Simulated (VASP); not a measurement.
Here is a VASP 6.6.1 calculation.

Contents of INCAR:

```
SYSTEM = Hg
  ALGO = Normal
  EDIFF = 1E-6
  ENCUT = 520
  GGA = PE
  ISIF = 2
  ISMEAR = 0
  LASPH = .TRUE.
  LCHARG = .FALSE.
  LREAL = .FALSE.
  LWAVE = .FALSE.
  NBANDS = 12
  NELM = 80
  PREC = Accurate
  SIGMA = 0.02
```

KPOINTS

```
k-points
0
G
  10 10 4
  0 0 0
```

POSCAR

```
Hg
1.0
    3.5030936552     -0.0033158176     -0.0119437104
    1.7469893290      3.0558225622     -0.0354026323
   -0.0231801339      1.8646733220      8.8765366893
Hg
1
Direct
    0.5000000000      0.0000000000      0.0000000000
```

Potentials or basis: VASP PAW PBE potentials, release 64 (Hg).

The run is started by

```sh
$ cat potpaw_PBE.64/Hg/POTCAR > POTCAR
$ mpirun -np 1 vasp_std > vasp.out
```

Q: What does it give for the pressure?

A: 0.0 GPa.

Q: Estimate the band gap on the k mesh.

A: 1.86 eV (least direct gap 2.18 eV).

Stress tensor (GPa, compression positive):
```
 0.07  0.00  0.00
 0.00  0.05  0.00
 0.00  0.00 -0.03
```

Caveat: the cell differs from its parent crystal (strained); spin-orbit coupling is left out, which moves the levels of the heavy elements. A k mesh can miss the band edges.

The PBE single point behind this took 3.5 min of wall time on one MPI rank of Intel Xeon Platinum 8259CL (Skylake/Cascade Lake). The host was shared with other jobs, which can slow a run.
